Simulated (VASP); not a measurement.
# FeCo3 (P4/mmm) in VASP: further runs

Runs on FeCo3. Level: PBEsol. Tasks: single point, relaxation of cell and atoms.

All numbers are computed with VASP 6.6.1; they aren't measurements. Logs are shortened: lines on timing, memory, paths and dates and some standing lists are left out, and cuts for length are marked.

## (1) The cell of the first run

It takes space group P4/mmm (No. 123, tetragonal). Conventional cell: a = 2.404 Å, b = 2.404 Å, c = 6.829 Å, α = 90.00°, β = 90.00°, γ = 90.00°. Fe (site symmetry 4/mmm) has 8 Co at 2.40 Å and 4 Fe at 2.40 Å within 3.2 Å. Co (site symmetry 4mm) has 4 Fe at 2.40 Å and 8 Co at 2.40 to 2.42 Å within 3.2 Å. Co (site symmetry 4/mmm) has 12 Co at 2.40 to 2.42 Å within 3.2 Å.

## (2) Single point, PBEsol

File INCAR:

```
PREC = Accurate
ENCUT = 520
EDIFF = 1E-6
ISMEAR = 0
SIGMA = 0.1
LREAL = False
LASPH = True
NELM = 60
ALGO = Fast
ISIF = 2
LWAVE = False
LCHARG = False
GGA = PS
NBANDS = 26
```

File KPOINTS:

```
Automatic mesh
0
Gamma
  16 16 6
```

File POSCAR:

```
FeCo3
1.0
    2.4042518364      0.0000000000      0.0000000000
    0.0000000000      2.4042518364      0.0000000000
    0.0000000000      0.0000000000      6.8288810977
Fe Co
1 3
Direct
    0.0000000000      0.0000000000      0.0000000000
    0.5000000000      0.5000000000      0.7523236562
    0.0000000000      0.0000000000      0.5000000000
    0.5000000000      0.5000000000      0.2476763438
```

Potentials or basis: VASP PAW PBE potentials, release 64 (Fe, Co).

Started as:

```bash
$ cat potpaw_PBE.64/Fe/POTCAR potpaw_PBE.64/Co/POTCAR > POTCAR
$ mpirun -np 1 vasp_std > vasp.out
```

OUTCAR:

```text
PREC = Accurate
   ENCUT = 520
   EDIFF = 1E-6
   ISMEAR = 0
   LREAL = False
   LASPH = True
   NELM = 60
   ISIF = 2
   GGA = PS

 ion  position               nearest neighbor table
   1  0.000  0.000  0.000-   2 2.40   4 2.40   2 2.40   4 2.40   2 2.40   4 2.40   2 2.40   4 2.40

   2  0.500  0.500  0.752-   1 2.40   1 2.40   1 2.40   1 2.40   3 2.42   3 2.42   3 2.42   3 2.42

   3  0.000  0.000  0.500-   2 2.42   4 2.42   2 2.42   4 2.42   2 2.42   4 2.42   2 2.42   4 2.42

   4  0.500  0.500  0.248-   1 2.40   1 2.40   1 2.40   1 2.40   3 2.42   3 2.42   3 2.42   3 2.42

  LATTYP: Found a simple tetragonal cell.
 ALAT       =     2.4042518364
 C/A-ratio  =     2.8403351905

  Lattice vectors:

 A1 = (   2.4042518364,   0.0000000000,   0.0000000000)
 A2 = (   0.0000000000,   2.4042518364,   0.0000000000)
 A3 = (   0.0000000000,   0.0000000000,   6.8288810977)

Analysis of symmetry for initial positions (statically):
=====================================================================
 Subroutine PRICEL returns:
 Original cell was already a primitive cell.

 Routine SETGRP: Setting up the symmetry group for a
 simple tetragonal supercell.

 Subroutine GETGRP returns: Found 16 space group operations
 (whereof 16 operations were pure point group operations)
 out of a pool of 16 trial point group operations.

The static configuration has the point symmetry D_4h.

Analysis of symmetry for dynamics (positions and initial velocities):
=====================================================================
 Subroutine PRICEL returns:
 Original cell was already a primitive cell.

 Routine SETGRP: Setting up the symmetry group for a
 simple tetragonal supercell.

 Subroutine GETGRP returns: Found 16 space group operations
 (whereof 16 operations were pure point group operations)
 out of a pool of 16 trial point group operations.

The dynamic configuration has the point symmetry D_4h.

 Subroutine INISYM returns: Found 16 space group operations
 (whereof 16 operations are pure point group operations),
 and found     1 'primitive' translations

----------------------------------------------------------------------------------------

                                     Primitive cell

  volume of cell :      39.4738

  direct lattice vectors                    reciprocal lattice vectors
     2.404251836  0.000000000  0.000000000     0.415929806  0.000000000  0.000000000
     0.000000000  2.404251836  0.000000000     0.000000000  0.415929806  0.000000000
     0.000000000  0.000000000  6.828881098     0.000000000  0.000000000  0.146436874

  length of vectors
     2.404251836  2.404251836  6.828881098     0.415929806  0.415929806  0.146436874

  position of ions in fractional coordinates (direct lattice)
     0.000000000  0.000000000  0.000000000
     0.500000000  0.500000000  0.752323656
     0.000000000  0.000000000  0.500000000
     0.500000000  0.500000000  0.247676344

  ion indices of the primitive-cell ions
   primitive index   ion index
                 1           1
                 2           2
                 3           3
                 4           4

----------------------------------------------------------------------------------------

 KPOINTS: Automatic mesh

Automatic generation of k-mesh.
 Grid dimensions read from file:
 generate k-points for:   16   16    6

 Generating k-lattice:

  Cartesian coordinates                     Fractional coordinates (reciprocal lattice)
     0.025995613  0.000000000  0.000000000     0.062500000  0.000000000  0.000000000
     0.000000000  0.025995613  0.000000000     0.000000000  0.062500000  0.000000000
     0.000000000  0.000000000  0.024406146     0.000000000  0.000000000  0.166666667

  Length of vectors
     0.025995613  0.025995613  0.024406146

  Shift w.r.t. Gamma in fractional coordinates (k-lattice)
     0.000000000  0.000000000  0.000000000

 Subroutine IBZKPT returns following result:
 ===========================================

 Found    180 irreducible k-points:

 Following reciprocal coordinates:
            Coordinates               Weight
  0.000000  0.000000  0.000000      1.000000
  0.062500  0.000000  0.000000      4.000000
  0.125000  0.000000  0.000000      4.000000
  0.187500  0.000000  0.000000      4.000000
  0.250000  0.000000  0.000000      4.000000
  0.312500  0.000000  0.000000      4.000000
[... 16 lines left out ...]
  0.437500  0.125000  0.000000      8.000000
  0.500000  0.125000  0.000000      4.000000
 [... further k-points ...]
   k-points           NKPTS =    180   k-points in BZ     NKDIM =    180   number of bands    NBANDS=     26
   number of dos      NEDOS =    301   number of ions     NIONS =      4
   total plane-waves  NPLWV =  17496
   dimension x,y,z NGX =    18 NGY =   18 NGZ =   54
   dimension x,y,z NGXF=    36 NGYF=   36 NGZF=  108
   ions per type =               1   3
   NGX,Y,Z   is equivalent  to a cutoff of  12.45, 12.45, 13.15 a.u.
   NGXF,Y,Z  is equivalent  to a cutoff of  24.89, 24.89, 26.29 a.u.
 SYSTEM =  unknown system
   PREC   = accura    normal or accurate (medium, high low for compatibility)
   ISTART =      0    job   : 0-new  1-cont  2-samecut
   ICHARG =      2    charge: 1-file 2-atom 10-const
   ISPIN  =      1    spin polarized calculation?
   LNONCOLLINEAR =      F non collinear calculations
   LSORBIT =      F    spin-orbit coupling
   LASPH  =      T    aspherical Exc in radial PAW
   ENCUT  =  520.0 eV  38.22 Ry    6.18 a.u.   4.47  4.47 12.70*2*pi/ulx,y,z
   NELM   =     60;   NELMIN=  2; NELMDL= -5     # of ELM steps
   EDIFF  = 0.1E-05   stopping-criterion for ELM
   LREAL  =      F    real-space projection
   EDIFFG = 0.1E-04   stopping-criterion for IOM
   NSW    =      0    number of steps for IOM
   IBRION =     -1    ionic relax: 0-MD 1-quasi-New 2-CG
   NFREE  =      0    steps in history (QN), initial steepest desc. (CG)
   ISIF   =      2    stress and relaxation
   ISYM   =      2    0-nonsym 1-usesym 2-fastsym
   POTIM  = 0.5000    time-step for ionic-motion
   TEBEG  =    0.0;   TEEND  =   0.0 temperature during run
   PSTRESS=    0.0 pullay stress
   NELECT =      35.0000    total number of electrons
   NUPDOWN=      -1.0000    fix difference up-down
   EMIN   =  10.00;   EMAX   =-10.00  energy-range for DOS
   EFERMI =   0.00;   METHOD = LEGACY
   ISMEAR =     0;   SIGMA  =   0.10  broadening in eV -4-tet -1-fermi 0-gaus
   EFERMI_NEDOS =   21; number of points for ismear=-14 and -15
   IALGO  =     68    algorithm
   IMIX   =      4    mixing-type and parameters
     AMIX     =   0.40;   BMIX     =  1.00
     AMIX_MAG =   1.60;   BMIX_MAG =  1.00
  volume/ion in A,a.u.               =       9.87        66.60
  Fermi-wavevector in a.u.,A,eV,Ry     =   1.572755  2.972076 33.654796  2.473558
  Thomas-Fermi vector in A             =   2.674142
   LORBIT       =      0    0 simple, 1 ext, 2 COOP (PROOUT), +10 PAW based schemes
   GGA     = PS    functional components
   LHFCALC =     F    Hartree Fock is set to
   AEXX    =    0.0000 exact exchange contribution
   IVDW    =     0    specifies the selected vdW correction
   LEPSILON=     F    determine dielectric tensor
   LRPA    =     F    only Hartree local field effects (RPA)
 non-spin polarized calculation
 RMM-DIIS sequential band-by-band and
 Gauss-broadening in eV      SIGMA  =   0.10
  energy-cutoff  :      520.00
  volume of cell :       39.47
 maximum number of plane-waves:      1083
 NGX is ok and might be reduce to    18

 number of electron      34.9999988 magnetization

 Free energy of the ion-electron system (eV)
  ---------------------------------------------------
  ext. energy  EPLUGINS =         0.00000000
  ---------------------------------------------------
  free energy    TOTEN  =       -31.67134332 eV

  energy without entropy =      -31.63601569  energy(sigma->0) =      -31.65367951

 E-fermi :  10.3303     XC(G=0): -14.1628

 val. band max:       10.3292470530   @ k =   0.3750   0.0625   0.0000
 cond. band min:      10.3303239994   @ k =   0.2500   0.2500   0.0000
 fundamental gap:      0.0010769464
 Fermi energy:        10.3302867845

 k-point     1 :       0.0000    0.0000    0.0000
  band No.  band energies     occupation
      1       0.9579      2.00000
      2       3.9491      2.00000
      3       4.0449      2.00000
      4       5.1452      2.00000
      5       5.8604      2.00000
      6       6.9475      2.00000
[... 18 lines left out ...]
     25      21.6305      0.00000
     26      26.6008      0.00000

 k-point     2 :       0.0625    0.0000    0.0000
  band No.  band energies     occupation
      1       1.0708      2.00000
      2       4.0348      2.00000
      3       4.1324      2.00000
      4       5.2130      2.00000
      5       5.9081      2.00000
      6       6.9688      2.00000
[... 18 lines left out ...]
     25      21.6341      0.00000
     26      25.6600      0.00000

 k-point     3 :       0.1250    0.0000    0.0000
  band No.  band energies     occupation
      1       1.4045      2.00000
      2       4.2727      2.00000
      3       4.3744      2.00000
      4       5.4063      2.00000
      5       6.0463      2.00000
      6       7.0407      2.00000
[... 18 lines left out ...]
     25      21.6039      0.00000
     26      23.7768      0.00000

 k-point     4 :       0.1875    0.0000    0.0000
  band No.  band energies     occupation
      1       1.9429      2.00000
      2       4.5985      2.00000
      3       4.7019      2.00000
      4       5.6983      2.00000
      5       6.2575      2.00000
      6       7.1974      2.00000
[... 18 lines left out ...]
     25      20.9530      0.00000
     26      22.3619      0.00000
[... 496 lines left out ...]
      1       4.6738      2.00000
      2       5.4692      2.00000
      3       5.5382      2.00000
      4       6.6924      2.00000
      5       7.0684      2.00000
      6       7.1512      2.00000
[... 18 lines left out ...]
     25      19.7025      0.00000
     26      19.9177      0.00000

 k-point    23 :       0.4375    0.1250    0.0000
  band No.  band energies     occupation
      1       5.4594      2.00000
      2       5.4621      2.00000
      3       5.5306      2.00000
      4       6.5536      2.00000
      5       7.0639      2.00000
      6       7.1986      2.00000
[... 18 lines left out ...]
     25      18.5395      0.00000
     26      18.7281      0.00000

 k-point    24 :       0.5000    0.1250    0.0000
  band No.  band energies     occupation
      1       5.4542      2.00000
      2       5.5144      2.00000
      3       6.0972      2.00000
      4       6.1360      2.00000
      5       7.0483      2.00000
      6       7.1096      2.00000
[... 18 lines left out ...]
     25      18.0950      0.00000
     26      18.2722      0.00000

 [... further k-points ...]

------------------------ aborting loop because EDIFF is reached ----------------------------------------

  FORCE on cell =-STRESS in cart. coord.  units (eV):
  Direction    XX          YY          ZZ          XY          YZ          ZX
  --------------------------------------------------------------------------------------
  -------------------------------------------------------------------------------------
  Total       -0.2086749     -0.2086749     -0.2043718      0.0000000      0.0000000      0.0000000
  in kB       -8.4697646     -8.4697646     -8.2951084      0.0000000      0.0000000      0.0000000
  external PRESSURE =      -8.4115458 kB  Pullay stress =       0.0000000 kB

 VOLUME and BASIS-vectors are now :
 -----------------------------------------------------------------------------
  energy-cutoff  :      520.00
  volume of cell :       39.47
      direct lattice vectors                 reciprocal lattice vectors
     2.404251836  0.000000000  0.000000000     0.415929806  0.000000000  0.000000000
     0.000000000  2.404251836  0.000000000     0.000000000  0.415929806  0.000000000
     0.000000000  0.000000000  6.828881098     0.000000000  0.000000000  0.146436874

 POSITION                                       TOTAL-FORCE (eV/Angst)
 -----------------------------------------------------------------------------------
      0.00000      0.00000      0.00000         0.000000      0.000000      0.000000
      1.20213      1.20213      5.13753         0.000000      0.000000     -0.014074
      0.00000      0.00000      3.41444         0.000000      0.000000      0.000000
      1.20213      1.20213      1.69135         0.000000      0.000000      0.014074
 -----------------------------------------------------------------------------------
    total drift:                                0.000000      0.000000      0.000000

  FREE ENERGIE OF THE ION-ELECTRON SYSTEM (eV)
  ---------------------------------------------------
  free  energy   TOTEN  =       -31.6713433237 eV

  energy  without entropy=      -31.6360156918  energy(sigma->0) =      -31.65367951
```

Wall time 1.9 min (1 thread of AMD EPYC 9R45 (Zen 5), shared host); peak memory 0.25 GiB.

Results:

```yaml
Free_energy: -31.6713 eV
Pressure: -0.8 GPa
Largest_force: 0.014 eV/Å
Band_gap_on_the_k_mesh: zero (an odd number of electrons rules out a gap without spin polarisation)
```

Forces on the atoms (eV/Å):
```
Fe   0.000  0.000  0.000
Co   0.000  0.000 -0.014
Co   0.000  0.000  0.000
Co   0.000  0.000  0.014
```

Levels at points of the mesh, in eV from the Fermi level:
| k point | band 15 | band 16 | band 17 | band 18 | band 19 | band 20 | band 21 | band 22 |
| --- | --- | --- | --- | --- | --- | --- | --- | --- |
| (0.00, 0.00, 0.00) | -0.70 | -0.70 | -0.51 | -0.47 | -0.15 | 0.10 | 0.63 | 0.80 |
| (0.50, 0.00, 0.00) | -0.70 | -0.42 | -0.17 | -0.11 | 0.41 | 0.49 | 0.61 | 0.61 |
| (0.50, 0.50, 0.00) | 0.58 | 0.65 | 0.68 | 0.76 | 0.76 | 1.29 | 2.98 | 2.98 |
| (0.00, 0.00, 0.50) | -0.41 | -0.34 | 0.08 | 0.08 | 0.23 | 0.31 | 0.35 | 0.41 |
| (0.50, 0.00, 0.50) | -1.74 | -1.71 | -0.04 | 0.00 | 0.20 | 0.40 | 1.69 | 1.78 |
| (0.50, 0.50, 0.50) | -0.05 | 0.37 | 0.58 | 0.58 | 0.68 | 1.29 | 5.41 | 5.41 |

Caveat: the PAW data sets were made with another functional, which shifts forces and pressure a little; the run has no spin polarisation.

## (3) Relaxation of cell and atoms, PBEsol

This run uses another cell than the first one, of 10.74 Å³/atom.

File INCAR:

```
SYSTEM = FeCo3
ALGO = Fast ; EDIFF = 1E-6
EDIFFG = -0.01 ; ENCUT = 600
GGA = PS ; IBRION = 2
ISIF = 3 ; ISMEAR = 0
LASPH = .TRUE. ; LCHARG = .FALSE.
LREAL = .FALSE. ; LWAVE = .FALSE.
NELM = 100 ; NSW = 80
PREC = Accurate ; SIGMA = 0.1
```

File KPOINTS:

```
k-points
0
G
  16 16 6
  0 0 0
```

File POSCAR:

```
FeCo3
1.0
    2.4660100000      0.0000000000      0.0000000000
    0.0000000000      2.4660100000      0.0000000000
    0.0000000000      0.0000000000      7.0634590000
Fe Co
1 3
Direct
    0.0000000000      0.0000000000      0.0000000000
    0.5000000000      0.5000000000      0.7454040000
    0.0000000000      0.0000000000      0.5000000000
    0.5000000000      0.5000000000      0.2545960000
```

Potentials or basis: VASP PAW PBE potentials, release 64 (Fe, Co).

Started as:

```bash
$ cat potpaw_PBE.64/Fe/POTCAR potpaw_PBE.64/Co/POTCAR > POTCAR
$ mpirun -np 1 vasp_std > vasp.out
```

Wall time 15 min (1 thread of AMD EPYC 9R45 (Zen 5), shared host); peak memory 0.3 GiB.

The run converged. Its results:

```yaml
Free_energy: -31.6728 eV
Relaxed_volume: 9.83 Å³/atom
Relaxed_cell: a = 2.402 Å, b = 2.402 Å, c = 6.820 Å, α = 90.00°, β = 90.00°, γ = 90.00°
Space_group_after_relaxing_to_0.1_Å: P4/mmm (No. 123)
Energy_gained_by_relaxing: 73.7 meV/atom
Ionic_steps: 9
Pressure_after_relaxing: 0.0 GPa
Band_gap_on_the_k_mesh: zero (an odd number of electrons rules out a gap without spin polarisation)
```

Stress tensor (GPa, compression positive):
```
-0.03  0.00  0.00
 0.00 -0.03  0.00
 0.00  0.00  0.06
```

The path:
```tsv
step	energy change (eV)	largest force (eV/Å)	pressure (GPa)	volume (Å³)
1	0.0000	0.6042	-21.08	42.95
2	0.3798	0.2718	49.47	34.76
3	-0.2370	0.5649	-1.16	39.52
4	-0.2737	0.5654	0.11	39.32
5	-0.2738	0.5627	0.81	39.23
6	-0.2927	0.1635	0.71	39.24
7	-0.2944	0.0023	0.69	39.25
8	-0.2942	0.0046	-1.06	39.48
9	-0.2946	0.0010	0.00	39.34
```

Final structure:
```xyz
4
Lattice="2.4017 0.0000 0.0000 0.0000 2.4017 0.0000 0.0000 0.0000 6.8197" Properties=species:S:1:pos:R:3 pbc="T T T"
Fe    0.0000    0.0000    0.0000
Co    1.2009    1.2009    5.1295
Co    2.4017    0.0000    3.4099
Co    1.2009    1.2009    1.6902
```

Levels at points of the mesh, in eV from the Fermi level:
```
           k point  band 14  band 15  band 16  band 17  band 18  band 19  band 20  band 21
(0.00, 0.00, 0.00)    -0.98    -0.71    -0.71    -0.51    -0.47    -0.16     0.10     0.63
(0.50, 0.00, 0.00)    -1.03    -0.70    -0.42    -0.18    -0.11     0.41     0.49     0.61
(0.50, 0.50, 0.00)     0.58     0.58     0.65     0.68     0.76     0.76     1.30     2.98
(0.00, 0.00, 0.50)    -0.78    -0.42    -0.34     0.09     0.09     0.23     0.31     0.35
(0.50, 0.00, 0.50)    -1.77    -1.75    -1.71    -0.04     0.00     0.20     0.40     1.70
(0.50, 0.50, 0.50)    -0.07    -0.06     0.37     0.58     0.58     0.68     1.30     5.46
```

Caveat: the highest band is partly filled, so the run has too few bands; the PAW data sets were made with another functional, which shifts forces and pressure a little; the run has no spin polarisation. Spin polarisation is off, so any magnetic state and its effect on volume and gap are missing.
